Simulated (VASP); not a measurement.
AcAs: single point with PBEsol

AcAs:

```
Ac As
1.0
     5.33514    0.00000    0.00000
    -2.66757    4.62036    0.00000
     0.00000    0.00000    6.31684
Ac As
2 2
Direct
  0.66667 0.33333 0.06260
  0.33333 0.66667 0.56260
  0.66667 0.33333 0.56260
  0.33333 0.66667 0.06260
```

```
Program                 : VASP 6.6.1
Task                    : single point
Functional              : PBEsol
Potentials or basis     : VASP PAW PBE potentials, release 64 (Ac, As)
Cutoff                  : 520 eV
k mesh                  : 8 × 8 × 6
Occupations             : gaussian, width 0.05 eV
Spin                    : no spin polarisation
Dipole correction       : no
k mesh for the DOS      : 12 × 12 × 9
Occupations for the DOS : tetrahedron
Further INCAR settings  : ALGO = Normal; EDIFF = 1e-06; NBANDS = 24
```

- Valence electrons inside the program's atomic spheres: Ac 8.30; As 2.85

Levels at points of the mesh, in eV from the valence-band top:
```tsv
k point	band 13	band 14	band 15	band 16	band 17	band 18	band 19	band 20
(0.00, 0.00, 0.00)	-1.44	-1.44	-0.67	0.00	1.07	1.39	1.39	2.99
(0.50, 0.00, 0.00)	-0.84	-0.74	-0.74	-0.52	0.85	1.54	1.74	2.95
```

Wall time 5 min on 1 thread of Intel(R) Xeon(R) Platinum 8375C CPU @ 2.90GHz (Ice Lake) (shared host), peak memory 0.53 GiB.

Caveat: spin-orbit coupling is left out, which moves the levels of the heavy elements.
